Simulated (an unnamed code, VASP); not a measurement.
# CdSiP2: VASP beside the unnamed code

```xyz
8
Lattice="-2.7887 2.7887 5.1351 2.7887 -2.7887 5.1351 2.7887 2.7887 -5.1351" Properties=species:S:1:pos:R:3 pbc="T T T"
Cd    0.0000    2.7887    2.5675
Cd    0.0000    0.0000    0.0000
Si    0.0000    0.0000    5.1351
Si    2.7887    0.0000    2.5675
P     1.1369    1.3944    6.4188
P     1.3944   -1.1369    3.8513
P     1.6518    1.3944    1.2838
P     1.3944    3.9257   -1.2838
```

Alike in both runs: task single point; functional r2SCAN; k mesh 6 × 6 × 6; no spin polarisation.

|  | VASP | unnamed code |
| --- | --- | --- |
| version | VASP 6.6.1 | unnamed code |
| potentials or method | VASP PAW PBE potentials, release 64 (Cd, Si, P) | plane waves, PAW |
| plane-wave cutoff (eV) | 550 | 500 |
| occupations | gaussian, width 0.01 eV | fixed |
| valence electrons in the cell | 52 | 68 |

|  | VASP | unnamed code | unnamed code less VASP |
| --- | --- | --- | --- |
| gap on the k mesh at the Fermi level (eV) | 1.49 | 1.49 | -0.006 |
| pressure (GPa) | 5.9 | 6.0 | +0.08 |
| traceless stress, the component that is largest in VASP (GPa) | -0.20 | -0.21 | -0.007 |
| rms of the force components (eV/Å) | 0.022 | 0.050 | +0.0274 |

VASP's potentials were made for PBE, not for r2SCAN. Atom by atom the forces differ by 0.027 eV/Å (rms over components). VASP's potentials hold 52 valence electrons a cell and the unnamed code's 68, so a difference there can come from the potentials and not from the codes.

Run times:

- unnamed code: 20 s of wall time on 2 threads of an Arm Neoverse V1, started by `dft run input.yaml --threads 2 --pin off --max-ram 3686MiB --backend cpu --events-out ev --progress --plain --runs-dir out`.

Each run was timed once on a shared host, so it is rough. A time includes anything else that the run computed. The unnamed code was a development build.
